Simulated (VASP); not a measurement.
# Si3N4 in VASP: notebook

The runs below take Si3N4 through relaxation of the atoms, with PBE.

Program: VASP 6.6.1. These are calculated values, not measurements. Logs are shortened: lines on timing, memory, paths and dates and some standing lists are left out, and cuts for length are marked.

**1. The cell of the first run**

The typed cell holds 14 atoms: a = 7.595 Å, b = 7.595 Å, c = 2.873 Å, α = 90.00°, β = 90.00°, γ = 120.00°.

**2. Relaxation of the atoms, PBE (z stretched by -1 %)**

INCAR reads:

```
PREC = Accurate
ENCUT = 520
EDIFF = 1E-7
ISMEAR = -1
SIGMA = 0.02
LREAL = F
LASPH = T
NELM = 100
ALGO = Normal
ISIF = 2
LWAVE = F
LCHARG = F
GGA = PE
IBRION = 2
NSW = 80
EDIFFG = -0.02
KPAR = 4
```

KPOINTS reads:

```
Automatic mesh
0
Gamma
  4 4 10
```

POSCAR reads:

```
Si3N4
1.0
    7.5950000000      0.0000000000      0.0000000000
   -3.7975000000      6.5774629417      0.0000000000
    0.0000000000      0.0000000000      2.8732770000
Si N
6 8
Direct
    0.7673199111      0.1735618873      0.3256358183
    0.5937580238      0.7673199111      0.8256358183
    0.8264381127      0.5937580238      0.3256358183
    0.2326800889      0.8264381127      0.8256358183
    0.4062419762      0.2326800889      0.3256358183
    0.1735618873      0.4062419762      0.8256358183
    0.0293608826      0.3297475828      0.3256531520
    0.6996132998      0.0293608826      0.8256531520
    0.6702524172      0.6996132998      0.3256531520
    0.9706391174      0.6702524172      0.8256531520
    0.3003867002      0.9706391174      0.3256531520
    0.3297475828      0.3003867002      0.8256531520
    0.3333333333      0.6666666667     -0.1744669108
    0.6666666667      0.3333333333      0.3255330892
```

Potentials or basis: VASP PAW PBE potentials, release 64 (Si, N).

The run is started by

```
$ cat potpaw_PBE.64/Si/POTCAR potpaw_PBE.64/N/POTCAR > POTCAR
$ mpirun -np 4 vasp_std > vasp.out
```

OUTCAR:

```text
PREC = Accurate
   ENCUT = 520
   EDIFF = 1E-7
   ISMEAR = -1
   LREAL = F
   LASPH = T
   NELM = 100
   ISIF = 2
   GGA = PE
   IBRION = 2
   NSW = 80
   EDIFFG = -0.02

 ion  position               nearest neighbor table
   1  0.767  0.174  0.326-   8 1.72   8 1.72  14 1.73   7 1.73   3 2.99   5 2.99   2 3.04   2 3.04
                             6 3.04   6 3.04
   2  0.594  0.767  0.826-   9 1.72   9 1.72  13 1.73   8 1.73   6 2.99   4 2.99   1 3.04   1 3.04
                             3 3.04   3 3.04
   3  0.826  0.594  0.326-  10 1.72  10 1.72  14 1.73   9 1.73   1 2.99   5 2.99   4 3.04   4 3.04
                             2 3.04   2 3.04
   4  0.233  0.826  0.826-  11 1.72  11 1.72  13 1.73  10 1.73   6 2.99   2 2.99   5 3.04   5 3.04
                             3 3.04   3 3.04
   5  0.406  0.233  0.326-  12 1.72  12 1.72  14 1.73  11 1.73   3 2.99   1 2.99   4 3.04   4 3.04
                             6 3.04   6 3.04
   6  0.174  0.406  0.826-   7 1.72   7 1.72  13 1.73  12 1.73   4 2.99   2 2.99   1 3.04   1 3.04
                             5 3.04   5 3.04
   7  0.029  0.330  0.326-   6 1.72   6 1.72   1 1.73
   8  0.700  0.029  0.826-   1 1.72   1 1.72   2 1.73
   9  0.670  0.700  0.326-   2 1.72   2 1.72   3 1.73
  10  0.971  0.670  0.826-   3 1.72   3 1.72   4 1.73
  11  0.300  0.971  0.326-   4 1.72   4 1.72   5 1.73
  12  0.330  0.300  0.826-   5 1.72   5 1.72   6 1.73
  13  0.333  0.667  0.826-   4 1.73   6 1.73   2 1.73
  14  0.667  0.333  0.326-   1 1.73   3 1.73   5 1.73

  LATTYP: Found a hexagonal cell.
 ALAT       =     7.5950000000
 C/A-ratio  =     0.3783116524

  Lattice vectors:

 A1 = (   7.5950000000,   0.0000000000,   0.0000000000)
 A2 = (  -3.7975000000,   6.5774629417,   0.0000000000)
 A3 = (   0.0000000000,   0.0000000000,   2.8732770000)

Analysis of symmetry for initial positions (statically):
=====================================================================
 Subroutine PRICEL returns:
 Original cell was already a primitive cell.

 Routine SETGRP: Setting up the symmetry group for a
 hexagonal supercell.

 Subroutine GETGRP returns: Found  6 space group operations
 (whereof  3 operations were pure point group operations)
 out of a pool of 24 trial point group operations.

The static configuration has the point symmetry C_3 .
 The point group associated with its full space group is C_6 .

Analysis of symmetry for dynamics (positions and initial velocities):
=====================================================================
 Subroutine PRICEL returns:
 Original cell was already a primitive cell.

 Routine SETGRP: Setting up the symmetry group for a
 hexagonal supercell.

 Subroutine GETGRP returns: Found  6 space group operations
 (whereof  3 operations were pure point group operations)
 out of a pool of 24 trial point group operations.

The dynamic configuration has the point symmetry C_3 .
 The point group associated with its full space group is C_6 .

 Subroutine INISYM returns: Found  6 space group operations
 (whereof  3 operations are pure point group operations),
 and found     1 'primitive' translations

----------------------------------------------------------------------------------------

                                     Primitive cell

  volume of cell :     143.5369

  direct lattice vectors                    reciprocal lattice vectors
     7.595000000  0.000000000  0.000000000     0.131665569  0.076017152  0.000000000
    -3.797500000  6.577462942  0.000000000     0.000000000  0.152034304  0.000000000
     0.000000000  0.000000000  2.873277000     0.000000000  0.000000000  0.348034666

  length of vectors
     7.595000000  7.595000000  2.873277000     0.152034304  0.152034304  0.348034666

  position of ions in fractional coordinates (direct lattice)
     0.767319911  0.173561887  0.325635818
     0.593758024  0.767319911  0.825635818
     0.826438113  0.593758024  0.325635818
     0.232680089  0.826438113  0.825635818
     0.406241976  0.232680089  0.325635818
     0.173561887  0.406241976  0.825635818
     0.029360883  0.329747583  0.325653152
     0.699613300  0.029360883  0.825653152
     0.670252417  0.699613300  0.325653152
     0.970639117  0.670252417  0.825653152
     0.300386700  0.970639117  0.325653152
     0.329747583  0.300386700  0.825653152
     0.333333333  0.666666667  0.825533089
     0.666666667  0.333333333  0.325533089

  ion indices of the primitive-cell ions
   primitive index   ion index
                 1           1
                 2           2
                 3           3
                 4           4
                 5           5
                 6           6
                 7           7
                 8           8
                 9           9
                10          10
                11          11
                12          12
                13          13
                14          14

----------------------------------------------------------------------------------------

 KPOINTS: Automatic mesh

Automatic generation of k-mesh.
 Grid dimensions read from file:
 generate k-points for:    4    4   10

 Generating k-lattice:

  Cartesian coordinates                     Fractional coordinates (reciprocal lattice)
     0.032916392  0.019004288  0.000000000     0.250000000 -0.000000000  0.000000000
     0.000000000  0.038008576  0.000000000     0.000000000  0.250000000  0.000000000
     0.000000000  0.000000000  0.034803467     0.000000000  0.000000000  0.100000000

  Length of vectors
     0.038008576  0.038008576  0.034803467

  Shift w.r.t. Gamma in fractional coordinates (k-lattice)
     0.000000000  0.000000000  0.000000000

 Subroutine IBZKPT returns following result:
 ===========================================

 Found     24 irreducible k-points:

 Following reciprocal coordinates:
            Coordinates               Weight
  0.000000  0.000000  0.000000      1.000000
  0.250000  0.000000  0.000000      6.000000
  0.500000  0.000000  0.000000      3.000000
  0.250000  0.250000  0.000000      6.000000
  0.000000  0.000000  0.100000      2.000000
  0.250000  0.000000  0.100000     12.000000
[... 16 lines left out ...]
  0.500000  0.000000  0.500000      3.000000
  0.250000  0.250000  0.500000      6.000000
   k-points           NKPTS =     24   k-points in BZ     NKDIM =     24   number of bands    NBANDS=     40
   number of dos      NEDOS =    301   number of ions     NIONS =     14
   total plane-waves  NPLWV =  75264
   dimension x,y,z NGX =    56 NGY =   56 NGZ =   24
   dimension x,y,z NGXF=   112 NGYF=  112 NGZF=   48
   ions per type =               6   8
   NGX,Y,Z   is equivalent  to a cutoff of  12.26, 12.26, 13.89 a.u.
   NGXF,Y,Z  is equivalent  to a cutoff of  24.52, 24.52, 27.77 a.u.
 SYSTEM =  unknown system
   PREC   = accura    normal or accurate (medium, high low for compatibility)
   ISTART =      0    job   : 0-new  1-cont  2-samecut
   ICHARG =      2    charge: 1-file 2-atom 10-const
   ISPIN  =      1    spin polarized calculation?
   LNONCOLLINEAR =      F non collinear calculations
   LSORBIT =      F    spin-orbit coupling
   LASPH  =      T    aspherical Exc in radial PAW
   ENCUT  =  520.0 eV  38.22 Ry    6.18 a.u.  14.12 14.12  5.34*2*pi/ulx,y,z
   NELM   =    100;   NELMIN=  2; NELMDL= -5     # of ELM steps
   EDIFF  = 0.1E-06   stopping-criterion for ELM
   LREAL  =      F    real-space projection
   EDIFFG = -.2E-01   stopping-criterion for IOM
   NSW    =     80    number of steps for IOM
   IBRION =      2    ionic relax: 0-MD 1-quasi-New 2-CG
   NFREE  =      1    steps in history (QN), initial steepest desc. (CG)
   ISIF   =      2    stress and relaxation
   ISYM   =      2    0-nonsym 1-usesym 2-fastsym
   POTIM  = 0.5000    time-step for ionic-motion
   TEBEG  =    0.0;   TEEND  =   0.0 temperature during run
   PSTRESS=    0.0 pullay stress
   NELECT =      64.0000    total number of electrons
   NUPDOWN=      -1.0000    fix difference up-down
   EMIN   =  10.00;   EMAX   =-10.00  energy-range for DOS
   EFERMI =   0.00;   METHOD = LEGACY
   ISMEAR =    -1;   SIGMA  =   0.02  broadening in eV -4-tet -1-fermi 0-gaus
   EFERMI_NEDOS =   21; number of points for ismear=-14 and -15
   IALGO  =     38    algorithm
   IMIX   =      4    mixing-type and parameters
     AMIX     =   0.40;   BMIX     =  1.00
     AMIX_MAG =   1.60;   BMIX_MAG =  1.00
  volume/ion in A,a.u.               =      10.25        69.19
  Fermi-wavevector in a.u.,A,eV,Ry     =   1.250682  2.363446 21.282310  1.564206
  Thomas-Fermi vector in A             =   2.384665
   LORBIT       =      0    0 simple, 1 ext, 2 COOP (PROOUT), +10 PAW based schemes
   GGA     = PE    functional components
   LHFCALC =     F    Hartree Fock is set to
   AEXX    =    0.0000 exact exchange contribution
   IVDW    =     0    specifies the selected vdW correction
   LEPSILON=     F    determine dielectric tensor
   LRPA    =     F    only Hartree local field effects (RPA)
 conjugate gradient relaxation of ions
 non-spin polarized calculation
  energy-cutoff  :      520.00
  volume of cell :      143.54
 maximum number of plane-waves:      3902
   NGX = 29   NGY = 29   NGZ = 11

--------------------------------------- Ionic step        1  -------------------------------------------

 number of electron      64.0000002 magnetization

 Free energy of the ion-electron system (eV)
  ---------------------------------------------------
  ext. energy  EPLUGINS =         0.00000000
  ---------------------------------------------------
  free energy    TOTEN  =      -114.38557902 eV

  energy without entropy =     -114.38557902  energy(sigma->0) =     -114.38557902

------------------------ aborting loop because EDIFF is reached ----------------------------------------

  FORCE on cell =-STRESS in cart. coord.  units (eV):
  Direction    XX          YY          ZZ          XY          YZ          ZX
  --------------------------------------------------------------------------------------
  -------------------------------------------------------------------------------------
  Total        6.4014992      6.4014992     11.5113232     -0.0000000     -0.0000000      0.0000000
  in kB       71.4543375     71.4543375    128.4908330     -0.0000004     -0.0000000      0.0000000
  external PRESSURE =      90.4665026 kB  Pullay stress =       0.0000000 kB
[... 129 lines left out ...]
  energy  without entropy=     -114.3889206066  energy(sigma->0) =     -114.38892061

--------------------------------------- Ionic step        4  -------------------------------------------

 number of electron      64.0000004 magnetization

 Free energy of the ion-electron system (eV)
  ---------------------------------------------------
  ext. energy  EPLUGINS =         0.00000000
  ---------------------------------------------------
  free energy    TOTEN  =      -114.38908999 eV

  energy without entropy =     -114.38908999  energy(sigma->0) =     -114.38908999

 E-fermi :   7.3051     XC(G=0): -10.8683

 val. band max:        6.8972090128   @ k =   0.0000   0.0000   0.2000
 cond. band min:      11.4523946119   @ k =   0.0000   0.0000   0.0000
 fundamental gap:      4.5551855992
 Fermi energy:         7.3051070813

 k-point     1 :       0.0000    0.0000    0.0000
  band No.  band energies     occupation
      1     -11.4222      2.00000
      2      -9.9495      2.00000
      3      -9.9495      2.00000
      4      -9.2887      2.00000
      5      -9.1806      2.00000
      6      -9.1806      2.00000
[... 1062 lines left out ...]
  FREE ENERGIE OF THE ION-ELECTRON SYSTEM (eV)
  ---------------------------------------------------
  free  energy   TOTEN  =      -114.3890899930 eV

  energy  without entropy=     -114.3890899930  energy(sigma->0) =     -114.38908999

 reached required accuracy - stopping structural energy minimisation
```

Wall time 1.8 min (4 MPI ranks of Oxide Virtual Turin-like, shared host); peak memory 0.3 GiB.

What came out:

```
Free energy                  : -114.3891 eV
Energy gained by relaxing    : 0.3 meV/atom
Ionic steps                  : 4
Pressure after relaxing      : 9.0 GPa
Largest force after relaxing : 0.018 eV/Å
Band gap on the k mesh       : 4.56 eV (least direct gap 4.68 eV)
```

Forces in eV/Å, atoms in the order of the input:
```
Si  -0.015 -0.009  0.000
Si   0.001 -0.018  0.000
Si   0.016 -0.008  0.000
Si   0.015  0.009  0.000
Si  -0.001  0.018  0.000
Si  -0.016  0.008  0.000
N   -0.011  0.006  0.000
N   -0.011 -0.007  0.000
N    0.000 -0.013  0.000
N    0.011 -0.006  0.000
N    0.011  0.007  0.000
N    0.000  0.013  0.000
N    0.000  0.000  0.001
N    0.000  0.000  0.001
```

Stress tensor (GPa, compression positive):
```
 7.49  0.00  0.00
 0.00  7.49  0.00
 0.00  0.00 12.04
```

The path:
```
step  energy change (eV)  largest force (eV/Å)  pressure (GPa)
   1              0.0000                0.1883            9.05
   2              0.0091                0.3791            9.00
   3             -0.0033                0.0256            9.02
   4             -0.0035                0.0176            9.00
```

Final structure:
```
Si N
1.0
     7.59500    0.00000    0.00000
    -3.79750    6.57746    0.00000
     0.00000    0.00000    2.87328
Si N
6 8
Direct
  0.76741 0.17394 0.32564
  0.59347 0.76741 0.82564
  0.82606 0.59347 0.32564
  0.23259 0.82606 0.82564
  0.40653 0.23259 0.32564
  0.17394 0.40653 0.82564
  0.02880 0.32957 0.32564
  0.69923 0.02880 0.82564
  0.67043 0.69923 0.32564
  0.97120 0.67043 0.82564
  0.30077 0.97120 0.32564
  0.32957 0.30077 0.82564
  0.33333 0.66667 0.82557
  0.66667 0.33333 0.32557
```

Caveat: the cell differs from its parent crystal (z stretched by -1 %). A k mesh can miss the band edges.

**3. Relaxation of the atoms, PBE**

This run uses another cell than the first one, of 10.36 Å³/atom.

INCAR reads:

```
SYSTEM = Si3N4
PREC     = Accurate       ! precision mode
ENCUT    = 520            ! plane-wave cutoff, eV
EDIFF    = 1E-6           ! SCF threshold, eV
ISMEAR   = -1             ! smearing method
SIGMA    = 0.02           ! smearing width, eV
LREAL    = .False.        ! projectors in reciprocal space
LASPH    = .True.         ! aspherical terms in the spheres
NELM     = 100            ! most SCF steps
ALGO     = Normal         ! electronic algorithm
ISIF     = 2              ! what is computed and relaxed
LWAVE    = .False.        ! write WAVECAR
LCHARG   = .False.        ! write CHGCAR
GGA      = PE             ! functional
IBRION   = 2              ! ionic algorithm
NSW      = 80             ! ionic steps
EDIFFG   = -0.02          ! ionic threshold
KPAR     = 4
```

KPOINTS reads:

```
Automatic mesh
0
Gamma
  4 4 10
  0 0 0
```

POSCAR reads:

```
Si3N4
1.0
    7.5950000000      0.0000000000      0.0000000000
   -3.7975000000      6.5774629417      0.0000000000
    0.0000000000      0.0000000000      2.9023000000
Si N
6 8
Direct
    0.7687000000      0.1744000000      0.2500000000
    0.5943000000      0.7687000000      0.7500000000
    0.8256000000      0.5943000000      0.2500000000
    0.2313000000      0.8256000000      0.7500000000
    0.4057000000      0.2313000000      0.2500000000
    0.1744000000      0.4057000000      0.7500000000
    0.0297000000      0.3295000000      0.2650000000
    0.7002000000      0.0297000000      0.7650000000
    0.6705000000      0.7002000000      0.2650000000
    0.9703000000      0.6705000000      0.7650000000
    0.2998000000      0.9703000000      0.2650000000
    0.3295000000      0.2998000000      0.7650000000
    0.3333333333      0.6666666667      0.2344000000
    0.6666666667      0.3333333333      0.7344000000
```

Potentials or basis: VASP PAW PBE potentials, release 64 (Si, N).

The run is started by

```
$ cat potpaw_PBE.64/Si/POTCAR potpaw_PBE.64/N/POTCAR > POTCAR
$ mpirun -np 4 vasp_std > vasp.out
```

Run time: 26 min. Hardware: 4 MPI ranks of Oxide Virtual Turin-like, shared host; peak memory 0.3 GiB.

The run converged. Its results:

```yaml
Free_energy: -114.4722 eV
Energy_gained_by_relaxing: 715.4 meV/atom
Ionic_steps: 42
Pressure_after_relaxing: 6.1 GPa
Largest_force_after_relaxing: 0.018 eV/Å
Band_gap_on_the_k_mesh: 4.35 eV (least direct gap 4.53 eV)
```

Forces in eV/Å, atoms in the order of the input:
```
Si  -0.004  0.015  0.008
Si  -0.015  0.005  0.008
Si  -0.012 -0.011  0.008
Si   0.004 -0.015  0.008
Si   0.015 -0.005  0.008
Si   0.012  0.011  0.008
N   -0.002 -0.001 -0.002
N    0.000 -0.003 -0.002
N    0.002 -0.001 -0.002
N    0.002  0.001 -0.002
N    0.000  0.003 -0.002
N   -0.002  0.001 -0.002
N    0.000  0.000 -0.018
N    0.000  0.000 -0.018
```

Stress tensor (GPa, compression positive):
```
6.10 0.00 0.00
0.00 6.10 0.00
0.00 0.00 6.23
```

The path:
```csv
step,energy change (eV),largest force (eV/Å),pressure (GPa)
1,0.0000,2.4735,-2.39
3,-0.8629,2.2159,-5.67
5,-2.6159,4.3102,-6.74
7,-3.4637,4.2702,-3.19
9,-3.6216,5.2352,-0.21
11,-6.8685,2.8249,-0.89
13,-8.1089,1.5494,-0.58
15,-8.2771,1.3692,-0.15
17,-9.1964,1.3492,2.37
19,-9.2627,1.4863,2.72
21,-9.4764,0.9056,3.07
23,-9.7588,1.2049,4.84
25,-9.9726,0.4592,6.06
27,-10.0028,0.2179,6.40
29,-10.0090,0.1106,6.47
31,-10.0109,0.0660,6.45
33,-10.0128,0.0511,6.40
35,-10.0135,0.0489,6.36
37,-10.0146,0.0609,6.28
39,-10.0155,0.0458,6.20
41,-10.0158,0.0301,6.15
42,-10.0159,0.0178,6.14
```

Final structure:
```
CELL_PARAMETERS angstrom
7.59500 0.00000 0.00000
-3.79750 6.57746 0.00000
0.00000 0.00000 2.90230
ATOMIC_POSITIONS crystal
Si 0.76720 0.17336 0.32546
Si 0.59385 0.76720 0.82546
Si 0.82664 0.59385 0.32546
Si 0.23280 0.82664 0.82546
Si 0.40615 0.23280 0.32546
Si 0.17336 0.40615 0.82546
N 0.02924 0.32956 0.32549
N 0.69968 0.02924 0.82549
N 0.67044 0.69968 0.32549
N 0.97076 0.67044 0.82549
N 0.30032 0.97076 0.32549
N 0.32956 0.30032 0.82549
N 0.33333 0.66667 0.82655
N 0.66667 0.33333 0.32655
```

Levels at points of the mesh, in eV from the valence-band top:
```
           k point  band 28  band 29  band 30  band 31  band 32  band 33  band 34  band 35  band 36  band 37
(0.00, 0.00, 0.00)    -1.29    -1.29    -0.46    -0.38    -0.19     4.35     4.79     4.93     4.93     5.27
(0.50, 0.00, 0.00)    -1.68    -1.36    -0.77    -0.32    -0.25     4.66     4.75     4.90     5.32     5.85
(0.00, 0.00, 0.50)    -1.62    -1.62    -1.62    -1.36    -1.36     4.74     4.74     4.74     4.74     7.44
(0.50, 0.00, 0.50)    -1.89    -1.50    -1.50    -1.06    -1.06     4.83     4.83     5.89     5.89     6.24
```

(Part 1 of 2 ends here.)
